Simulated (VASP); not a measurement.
A run of VASP 6.6.1 is set up as follows.

The input INCAR:

```
SYSTEM = MgO2
PREC = Accurate ; ENCUT = 600
EDIFF = 1E-6 ; ISMEAR = 0
SIGMA = 0.02 ; LREAL = .False.
LASPH = .True. ; NELM = 120
ALGO = Normal ; ISIF = 2
LWAVE = .False. ; LCHARG = .False.
GGA = PE ; NBANDS = 31
GGA_COMPAT = .False.
```

KPOINTS

```
Automatic mesh
0
Gamma
  8 8 8
  0 0 0
```

The input POSCAR:

```
MgO2
1.0
   -2.2152601511      2.2152601511      2.7319666774
    2.2152601511     -2.2152601511      2.7319666774
    2.2152601511      2.2152601511     -2.7319666774
Mg O
2 4
Direct
    0.2500000000      0.2500000000      0.0000000000
    0.7500000000      0.7500000000      0.0000000000
    0.1196743125      0.6196743125      0.7393486249
    0.6196743125      0.8803256875      0.5000000000
    0.8803256875      0.3803256875      0.2606513751
    0.3803256875      0.1196743125      0.5000000000
```

Potentials or basis: VASP PAW PBE potentials, release 64 (Mg_sv, O).

The run is started by

```sh
$ cat potpaw_PBE.64/Mg_sv/POTCAR potpaw_PBE.64/O/POTCAR > POTCAR
$ mpirun -np 1 vasp_std > vasp.out
```

Q: Estimate the band gap on the k mesh.

A: 2.70 eV, indirect (least direct gap 3.57 eV).

Q: Predict the pressure.

A: 0.0 GPa.

Q: Estimate the largest force.

A: 0.130 eV/Å.

Stress tensor (GPa, compression positive):
```
 0.22  0.00  0.00
 0.00  0.22  0.00
 0.00  0.00 -0.40
```

Caveat: the cutoff is under 1.25 times the usual one of these potentials, so pressure, stress and relaxed cells hold a basis-set (Pulay) error. A k mesh can miss the band edges.

The PBE single point behind this (6 atoms in its input) took 62 s on one MPI rank of Intel Xeon 6975P-C (Granite Rapids). The host was shared with other jobs, which can slow a run.
